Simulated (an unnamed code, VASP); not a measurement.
**Ca3Si2: VASP beside the unnamed code**

```
Ca Si
1.0
     3.63292    2.09746    6.43952
    -3.63292    2.09746    6.43952
     0.00000   -4.19493    6.43952
Ca Si
6 4
Direct
  0.63514 0.86486 0.25000
  0.25000 0.63514 0.86486
  0.86486 0.25000 0.63514
  0.36486 0.13514 0.75000
  0.75000 0.36486 0.13514
  0.13514 0.75000 0.36486
  0.31064 0.31064 0.31064
  0.18936 0.18936 0.18936
  0.68936 0.68936 0.68936
  0.81064 0.81064 0.81064
```

Alike in both runs: functional PBE; k mesh 6 × 6 × 6; occupations gaussian, width 0.1 eV; no spin polarisation.

The unnamed code relaxed the structure, and its values are those at the end. VASP's run is a single point on that final structure, the one shown.

|  | VASP | unnamed code |
| --- | --- | --- |
| version | VASP 6.6.1 | unnamed code |
| potentials or method | VASP PAW PBE potentials, release 64 (Ca_sv, Si) | scalar-relativistic, plane waves, PAW |
| plane-wave cutoff (eV) | 520 | 420 |
| valence electrons in the cell | 76 | 76 |

The unnamed code gave:

```
gap on the k mesh at the Fermi level (eV) : none
pressure (GPa)                            : 0.0
rms of the force components (eV/Å)        : 0.004
```

What did VASP give for the same quantities?

gap on the k mesh at the Fermi level (eV): none; pressure (GPa): 0.0; rms of the force components (eV/Å): 0.009.

A gap of «none» marks a metal or a gap that the smearing closes. With one functional, cell and mesh, what is left measures potentials, basis and numerics.

Cost of the runs:

- unnamed code: 113 s of wall time on 1 thread of an Intel Xeon Platinum 8259CL (Skylake/Cascade Lake), started by `dft run input.yaml --threads 1 --pin off --max-ram 2560MiB --backend cpu --events-out ev --progress --plain --runs-dir out`.

Each time is that of a single run on a host shared with other jobs, which can slow it. The unnamed code's time covers its whole relaxation, of 3 steps. The unnamed code was a development build.
